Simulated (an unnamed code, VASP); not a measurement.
ZnSe in VASP and in the unnamed code

```xyz
4
Lattice="4.0654 0.0000 0.0000 -2.0327 3.5207 0.0000 0.0000 0.0000 18.0125" Properties=species:S:1:pos:R:3 pbc="T T T"
Zn    0.0000    2.3472    4.7562
Zn    4.0654    0.0000    8.3625
Se    2.0327    1.1736    4.5000
Se    2.0327    1.1736    8.1062
```

Alike in both runs: task single point; functional PBE; dispersion D3(BJ); k mesh 9 × 9 × 1; occupations gaussian, width 0.05 eV; no spin polarisation.

```csv
,VASP,unnamed code
version,VASP 6.6.1,unnamed code
potentials or method,"VASP PAW PBE potentials, release 64 (Zn, Se), cutoff 400 eV","scalar-relativistic, plane waves, PAW"
valence electrons in the cell,36,56
```

```csv
,VASP,unnamed code,unnamed code less VASP
gap on the k mesh at the Fermi level (eV),0.86,0.86,0.000
least direct gap on the mesh (eV),1.29,1.29,-0.001
rms of the force components (eV/Å),0.141,0.139,-0.0014
```

VASP's potentials hold 36 valence electrons a cell and the unnamed code's 56, so a difference there can come from the potentials and not from the codes.

How long it took:

- unnamed code: 13 s of wall time on 1 thread of an Arm Neoverse V2, started by `dft run input.yaml --threads 1 --pin off --max-ram 3072MiB --backend cpu --events-out ev --progress --plain --runs-dir out`.

Each run was timed once on a host shared with other jobs, which can slow it. A time includes anything else that the run computed. The unnamed code was a development build.
